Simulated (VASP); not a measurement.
# AcS (P6_3mc) in VASP: single point with PBE

Aim: the single point of AcS with PBE.

Program: VASP 6.6.1. These are calculated values, not measurements. Logs are shortened: lines on timing, memory, paths and dates and some standing lists are left out, and cuts for length are marked.

### 1 The cell of the first run

It takes space group P6_3mc (No. 186, hexagonal). The conventional cell has a = 4.772 Å, b = 4.772 Å, c = 7.815 Å, α = 90.00°, β = 90.00°, γ = 120.00°. Within 3.9 Å of Ac (site symmetry 3m) lie 4 S at 2.92 to 2.93 Å. Within 3.9 Å of S (site symmetry 3m) lie 4 Ac at 2.92 to 2.93 Å.

### 2 Single point, PBE

File INCAR:

```
  ALGO = Normal
  EDIFF = 1E-7
  ENCUT = 520
  GGA = PE
  ISIF = 2
  ISMEAR = 0
  LASPH = T
  LCHARG = T
  LELF = T
  LREAL = F
  LVHAR = T
  LWAVE = F
  NBANDS = 25
  NELM = 100
  PREC = Accurate
  SIGMA = 0.05
```

File KPOINTS:

```
k-points
0
Gamma
  6 6 4
```

File POSCAR:

```
AcS
1.0
    4.7717508034      0.0000000000      0.0000000000
   -2.3858754017      4.1324574162      0.0000000000
    0.0000000000      0.0000000000      7.8150260954
Ac S
2 2
Direct
    0.6666666667      0.3333333333      0.0000000000
    0.3333333333      0.6666666667      0.5000000000
    0.6666666667      0.3333333333      0.6252000000
    0.3333333333      0.6666666667      0.1252000000
```

Potentials or basis: VASP PAW PBE potentials, release 64 (Ac, S).

The run is started by

```console
> cat potpaw_PBE.64/Ac/POTCAR potpaw_PBE.64/S/POTCAR > POTCAR
> mpirun -np 1 vasp_std > vasp.out
```

OUTCAR:

```text
EDIFF = 1E-7
   ENCUT = 520
   GGA = PE
   ISIF = 2
   ISMEAR = 0
   LASPH = T
   LREAL = F
   NELM = 100
   PREC = Accurate

 ion  position               nearest neighbor table
   1  0.667  0.333  0.000-   4 2.92   4 2.92   4 2.92   3 2.93
   2  0.333  0.667  0.500-   3 2.92   3 2.92   3 2.92   4 2.93
   3  0.667  0.333  0.625-   2 2.92   2 2.92   2 2.92   1 2.93
   4  0.333  0.667  0.125-   1 2.92   1 2.92   1 2.92   2 2.93

  LATTYP: Found a hexagonal cell.
 ALAT       =     4.7717508034
 C/A-ratio  =     1.6377691161

  Lattice vectors:

 A1 = (   4.7717508034,   0.0000000000,   0.0000000000)
 A2 = (  -2.3858754017,   4.1324574162,   0.0000000000)
 A3 = (   0.0000000000,   0.0000000000,   7.8150260954)

Analysis of symmetry for initial positions (statically):
=====================================================================
 Subroutine PRICEL returns:
 Original cell was already a primitive cell.

 Routine SETGRP: Setting up the symmetry group for a
 hexagonal supercell.

 Subroutine GETGRP returns: Found 12 space group operations
 (whereof  6 operations were pure point group operations)
 out of a pool of 24 trial point group operations.

The static configuration has the point symmetry C_3v.
 The point group associated with its full space group is C_6v.

Analysis of symmetry for dynamics (positions and initial velocities):
=====================================================================
 Subroutine PRICEL returns:
 Original cell was already a primitive cell.

 Routine SETGRP: Setting up the symmetry group for a
 hexagonal supercell.

 Subroutine GETGRP returns: Found 12 space group operations
 (whereof  6 operations were pure point group operations)
 out of a pool of 24 trial point group operations.

The dynamic configuration has the point symmetry C_3v.
 The point group associated with its full space group is C_6v.

 Subroutine INISYM returns: Found 12 space group operations
 (whereof  6 operations are pure point group operations),
 and found     1 'primitive' translations

----------------------------------------------------------------------------------------

                                     Primitive cell

  volume of cell :     154.1049

  direct lattice vectors                    reciprocal lattice vectors
     4.771750803  0.000000000  0.000000000     0.209566686  0.120993382  0.000000000
    -2.385875402  4.132457416  0.000000000     0.000000000  0.241986765  0.000000000
     0.000000000  0.000000000  7.815026095     0.000000000  0.000000000  0.127958626

  length of vectors
     4.771750803  4.771750803  7.815026095     0.241986765  0.241986765  0.127958626

  position of ions in fractional coordinates (direct lattice)
     0.666666667  0.333333333  0.000000000
     0.333333333  0.666666667  0.500000000
     0.666666667  0.333333333  0.625200000
     0.333333333  0.666666667  0.125200000

  ion indices of the primitive-cell ions
   primitive index   ion index
                 1           1
                 2           2
                 3           3
                 4           4

----------------------------------------------------------------------------------------

 KPOINTS: k-points

Automatic generation of k-mesh.
 Grid dimensions read from file:
 generate k-points for:    6    6    4

 Generating k-lattice:

  Cartesian coordinates                     Fractional coordinates (reciprocal lattice)
     0.034927781  0.020165564  0.000000000     0.166666667  0.000000000  0.000000000
     0.000000000  0.040331127  0.000000000     0.000000000  0.166666667  0.000000000
     0.000000000  0.000000000  0.031989656     0.000000000  0.000000000  0.250000000

  Length of vectors
     0.040331127  0.040331127  0.031989656

  Shift w.r.t. Gamma in fractional coordinates (k-lattice)
     0.000000000  0.000000000  0.000000000

 Subroutine IBZKPT returns following result:
 ===========================================

 Found     21 irreducible k-points:

 Following reciprocal coordinates:
            Coordinates               Weight
  0.000000  0.000000  0.000000      1.000000
  0.166667 -0.000000  0.000000      6.000000
  0.333333 -0.000000  0.000000      6.000000
  0.500000  0.000000  0.000000      3.000000
  0.166667  0.166667  0.000000      6.000000
  0.333333  0.166667  0.000000     12.000000
[... 13 lines left out ...]
  0.333333  0.166667  0.500000     12.000000
  0.333333  0.333333  0.500000      2.000000
   k-points           NKPTS =     21   k-points in BZ     NKDIM =     21   number of bands    NBANDS=     25
   number of dos      NEDOS =    301   number of ions     NIONS =      4
   total plane-waves  NPLWV =  77760
   dimension x,y,z NGX =    36 NGY =   36 NGZ =   60
   dimension x,y,z NGXF=    72 NGYF=   72 NGZF=  120
   ions per type =               2   2
   NGX,Y,Z   is equivalent  to a cutoff of  12.54, 12.54, 12.76 a.u.
   NGXF,Y,Z  is equivalent  to a cutoff of  25.08, 25.08, 25.53 a.u.
 SYSTEM =  unknown system
   PREC   = accura    normal or accurate (medium, high low for compatibility)
   ISTART =      0    job   : 0-new  1-cont  2-samecut
   ICHARG =      2    charge: 1-file 2-atom 10-const
   ISPIN  =      1    spin polarized calculation?
   LNONCOLLINEAR =      F non collinear calculations
   LSORBIT =      F    spin-orbit coupling
   LASPH  =      T    aspherical Exc in radial PAW
   ENCUT  =  520.0 eV  38.22 Ry    6.18 a.u.   8.87  8.87 14.53*2*pi/ulx,y,z
   NELM   =    100;   NELMIN=  2; NELMDL= -5     # of ELM steps
   EDIFF  = 0.1E-06   stopping-criterion for ELM
   LREAL  =      F    real-space projection
   EDIFFG = 0.1E-05   stopping-criterion for IOM
   NSW    =      0    number of steps for IOM
   IBRION =     -1    ionic relax: 0-MD 1-quasi-New 2-CG
   NFREE  =      0    steps in history (QN), initial steepest desc. (CG)
   ISIF   =      2    stress and relaxation
   ISYM   =      2    0-nonsym 1-usesym 2-fastsym
   POTIM  = 0.5000    time-step for ionic-motion
   TEBEG  =    0.0;   TEEND  =   0.0 temperature during run
   PSTRESS=    0.0 pullay stress
   NELECT =      34.0000    total number of electrons
   NUPDOWN=      -1.0000    fix difference up-down
   EMIN   =  10.00;   EMAX   =-10.00  energy-range for DOS
   EFERMI =   0.00;   METHOD = LEGACY
   ISMEAR =     0;   SIGMA  =   0.05  broadening in eV -4-tet -1-fermi 0-gaus
   EFERMI_NEDOS =   21; number of points for ismear=-14 and -15
   IALGO  =     38    algorithm
   IMIX   =      4    mixing-type and parameters
     AMIX     =   0.40;   BMIX     =  1.00
     AMIX_MAG =   1.60;   BMIX_MAG =  1.00
  volume/ion in A,a.u.               =      38.53       259.99
  Fermi-wavevector in a.u.,A,eV,Ry     =   0.989226  1.869366 13.314232  0.978568
  Thomas-Fermi vector in A             =   2.120810
   LORBIT       =      0    0 simple, 1 ext, 2 COOP (PROOUT), +10 PAW based schemes
   GGA     = PE    functional components
   LHFCALC =     F    Hartree Fock is set to
   AEXX    =    0.0000 exact exchange contribution
   IVDW    =     0    specifies the selected vdW correction
   LEPSILON=     F    determine dielectric tensor
   LRPA    =     F    only Hartree local field effects (RPA)
 non-spin polarized calculation
 Gauss-broadening in eV      SIGMA  =   0.05
  energy-cutoff  :      520.00
  volume of cell :      154.10
 maximum number of plane-waves:      4170
 NGX is ok and might be reduce to    36
   NGX = 17   NGY = 17   NGZ = 29

 number of electron      34.0000004 magnetization

 Free energy of the ion-electron system (eV)
  ---------------------------------------------------
  ext. energy  EPLUGINS =         0.00000000
  ---------------------------------------------------
  free energy    TOTEN  =       -22.31113784 eV

  energy without entropy =      -22.30750908  energy(sigma->0) =      -22.30932346

 E-fermi :   5.3185     XC(G=0):  -8.4510

 val. band max:        5.2919648948   @ k =   0.1667  -0.0000   0.0000
 cond. band min:       5.3210964587   @ k =   0.3333  -0.0000   0.0000
 fundamental gap:      0.0291315639
 Fermi energy:         5.3185382799

 k-point     1 :       0.0000    0.0000    0.0000
  band No.  band energies     occupation
      1     -30.9982      2.00000
      2     -30.9877      2.00000
      3     -11.4301      2.00000
      4     -10.7582      2.00000
      5     -10.7582      2.00000
      6     -10.7103      2.00000
[... 17 lines left out ...]
     24       7.3783      0.00000
     25       8.1163      0.00000

 k-point     2 :       0.1667   -0.0000    0.0000
  band No.  band energies     occupation
      1     -30.9958      2.00000
      2     -30.9866      2.00000
      3     -11.4277      2.00000
      4     -10.9012      2.00000
      5     -10.8459      2.00000
      6     -10.7804      2.00000
[... 17 lines left out ...]
     24       8.0867      0.00000
     25       8.1421      0.00000

 k-point     3 :       0.3333   -0.0000    0.0000
  band No.  band energies     occupation
      1     -30.9906      2.00000
      2     -30.9846      2.00000
      3     -11.4593      2.00000
      4     -11.2228      2.00000
      5     -10.9379      2.00000
      6     -10.8228      2.00000
[... 17 lines left out ...]
     24       8.2600      0.00000
     25       8.5236      0.00000

 k-point     4 :       0.5000    0.0000    0.0000
  band No.  band energies     occupation
      1     -30.9875      2.00000
      2     -30.9841      2.00000
      3     -11.4917      2.00000
      4     -11.3656      2.00000
      5     -10.9321      2.00000
      6     -10.8433      2.00000
[... 17 lines left out ...]
     24       8.3808      0.00000
     25       8.4624      0.00000
[... 393 lines left out ...]
 k-point    19 :       0.1667    0.1667    0.5000
  band No.  band energies     occupation
      1     -30.9885      2.00000
      2     -30.9885      2.00000
      3     -11.3232      2.00000
      4     -11.3232      2.00000
      5     -10.8156      2.00000
      6     -10.8156      2.00000
[... 17 lines left out ...]
     24       8.2234      0.00000
     25       8.6086      0.00000

 k-point    20 :       0.3333    0.1667    0.5000
  band No.  band energies     occupation
      1     -30.9858      2.00000
      2     -30.9858      2.00000
      3     -11.4485      2.00000
      4     -11.4485      2.00000
      5     -10.8535      2.00000
      6     -10.8535      2.00000
[... 17 lines left out ...]
     24       7.8088      0.00000
     25       8.6239      0.00000

 k-point    21 :       0.3333    0.3333    0.5000
  band No.  band energies     occupation
      1     -30.9849      2.00000
      2     -30.9849      2.00000
      3     -11.4681      2.00000
      4     -11.4681      2.00000
      5     -10.9015      2.00000
      6     -10.9015      2.00000
[... 17 lines left out ...]
     24       7.8350      0.00000
     25       8.9468      0.00000

------------------------ aborting loop because EDIFF is reached ----------------------------------------

  FORCE on cell =-STRESS in cart. coord.  units (eV):
  Direction    XX          YY          ZZ          XY          YZ          ZX
  --------------------------------------------------------------------------------------
  -------------------------------------------------------------------------------------
  Total        0.1288591      0.1288591     -1.0129645      0.0000000      0.0000000      0.0000000
  in kB        1.3397049      1.3397049    -10.5314515      0.0000000      0.0000000      0.0000000
  external PRESSURE =      -2.6173473 kB  Pullay stress =       0.0000000 kB

 VOLUME and BASIS-vectors are now :
 -----------------------------------------------------------------------------
  energy-cutoff  :      520.00
  volume of cell :      154.10
      direct lattice vectors                 reciprocal lattice vectors
     4.771750803  0.000000000  0.000000000     0.209566686  0.120993382  0.000000000
    -2.385875402  4.132457416  0.000000000     0.000000000  0.241986765  0.000000000
     0.000000000  0.000000000  7.815026095     0.000000000  0.000000000  0.127958626

 POSITION                                       TOTAL-FORCE (eV/Angst)
 -----------------------------------------------------------------------------------
      2.38588      1.37749      0.00000        -0.000000      0.000000     -0.104496
     -0.00000      2.75497      3.90751         0.000000     -0.000000     -0.104496
      2.38588      1.37749      4.88595         0.000000      0.000000      0.104496
     -0.00000      2.75497      0.97844        -0.000000      0.000000      0.104496
 -----------------------------------------------------------------------------------
    total drift:                                0.000000     -0.000000     -0.000475

  FREE ENERGIE OF THE ION-ELECTRON SYSTEM (eV)
  ---------------------------------------------------
  free  energy   TOTEN  =       -22.3111378375 eV

  energy  without entropy=      -22.3075090753  energy(sigma->0) =      -22.30932346
```

Wall time 67 s (1 thread of AMD EPYC 9R45 (Zen 5), shared host); peak memory 0.27 GiB.

Results:

```yaml
Free_energy: -22.3111 eV
Pressure: -0.3 GPa
Largest_force: 0.104 eV/Å
Band_gap_on_the_k_mesh: zero (bands 17 and 18 overlap by 0.48 eV)
```

Forces on the atoms (eV/Å):
```
Ac   0.000  0.000 -0.104
Ac   0.000  0.000 -0.104
S    0.000  0.000  0.104
S    0.000  0.000  0.104
```

Stress tensor (GPa, compression positive):
```
 0.13  0.00  0.00
 0.00  0.13  0.00
 0.00  0.00 -1.05
```

Levels at points of the mesh, in eV from the Fermi level:
| k point | band 13 | band 14 | band 15 | band 16 | band 17 | band 18 | band 19 | band 20 | band 21 | band 22 |
| --- | --- | --- | --- | --- | --- | --- | --- | --- | --- | --- |
| (0.00, 0.00, 0.00) | -4.62 | -4.48 | -4.27 | -4.27 | -1.35 | 0.63 | 0.63 | 0.72 | 1.42 | 1.96 |
| (0.50, 0.00, 0.00) | -4.28 | -4.20 | -3.73 | -3.66 | -0.30 | -0.08 | 0.49 | 0.91 | 1.47 | 1.56 |
| (0.00, 0.00, 0.50) | -4.47 | -4.47 | -4.47 | -4.47 | -0.15 | -0.15 | 1.39 | 1.39 | 1.39 | 1.39 |
| (0.50, 0.00, 0.50) | -3.98 | -3.98 | -3.94 | -3.94 | 0.21 | 0.21 | 0.97 | 0.97 | 1.96 | 1.96 |

Caveat: spin-orbit coupling is left out, which moves the levels of the heavy elements.

The gap in the log of VASP goes by the Fermi energy; the results here count the filled bands.